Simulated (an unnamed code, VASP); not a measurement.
# Two plane-wave programs on TiAl3

Contents of INCAR:

```
SYSTEM = TiAl3
PREC = Accurate ; ENCUT = 520
EDIFF = 1E-6 ; ISMEAR = 0
SIGMA = 0.15 ; LREAL = .False.
LASPH = .True. ; NELM = 80
ALGO = Fast ; ISIF = 2
LWAVE = .False. ; LCHARG = .False.
GGA = PS ; NBANDS = 18
```

The input KPOINTS:

```
regular mesh
0
Gamma
  12 12 12
  0 0 0
```

Contents of POSCAR:

```
TiAl3
1.0
    3.9483448106      0.0000000000      0.2590114196
    0.0000000000      3.9483448106      0.0000000000
    0.2590114196      0.0000000000      3.9483448106
Ti Al
1 3
Direct
    0.0000000000      0.0000000000      0.0000000000
    0.5000000000      0.5000000000      0.0000000000
    0.5000000000      0.0000000000      0.5000000000
    0.0000000000      0.5000000000      0.5000000000
```

Input for the unnamed code:

```yaml
crystal:
  lattice:
    - [3.9483448106, 0.0, 0.2590114196]
    - [0.0, 3.9483448106, 0.0]
    - [0.2590114196, 0.0, 3.9483448106]
  atoms:
    - { symbol: Ti, position: [0.0, 0.0, 0.0] }
    - { symbol: Al, position: [0.5, 0.5, 0.0] }
    - { symbol: Al, position: [0.5, 0.0, 0.5] }
    - { symbol: Al, position: [0.0, 0.5, 0.5] }
basis:
  ecutwfc: 420
kpoints:
  mp_grid: { grid: [12, 12, 12] }
hamiltonian:
  xc: pbesol
scf:
  occupations: { method: gaussian, width: 0.15 }
output:
  forces: true
  stress: true
  eigenvalues: true
```

Change from the starting cell: strain +0.1312 x Voigt [0, 0, 0, 0, 1, 0], atoms carried along.

Alike in both runs: task single point; functional PBEsol; k mesh 12 × 12 × 12; occupations gaussian, width 0.15 eV; no spin polarisation.

|  | VASP | unnamed code |
| --- | --- | --- |
| version | VASP 6.6.1 | unnamed code |
| potentials or method | VASP PAW PBE potentials, release 64 (Ti_sv, Al) | scalar-relativistic, plane waves, PAW |
| plane-wave cutoff (eV) | 520 | 420 |
| valence electrons in the cell | 21 | 21 |

```tsv
	VASP	unnamed code	unnamed code less VASP
gap on the k mesh at the Fermi level (eV)	none	none	-
pressure (GPa)	2.8	2.7	-0.08
traceless stress, the component that is largest in VASP (GPa)	-11.23	-11.18	+0.050
```

VASP's potentials were made for PBE, not for PBEsol. A gap of «none» marks a metal or a gap that the smearing closes.

Run times:

|  | unnamed code | VASP |
| --- | --- | --- |
| wall time | 7.1 s | not given |
| run on | 1 thread | 1 core |
| processor | Intel Xeon 6975P-C (Granite Rapids) | Intel Xeon 8259CL |
| launch command | `dft run input.yaml --threads 1 --pin off --max-ram 2560MiB --backend cpu --events-out ev --progress --plain --runs-dir out` | `mpirun -np 1 vasp_std > vasp.out` |

Each run was timed once on a host shared with other jobs, which can slow it. A run may also have computed things that aren't shown. The unnamed code was a development build.
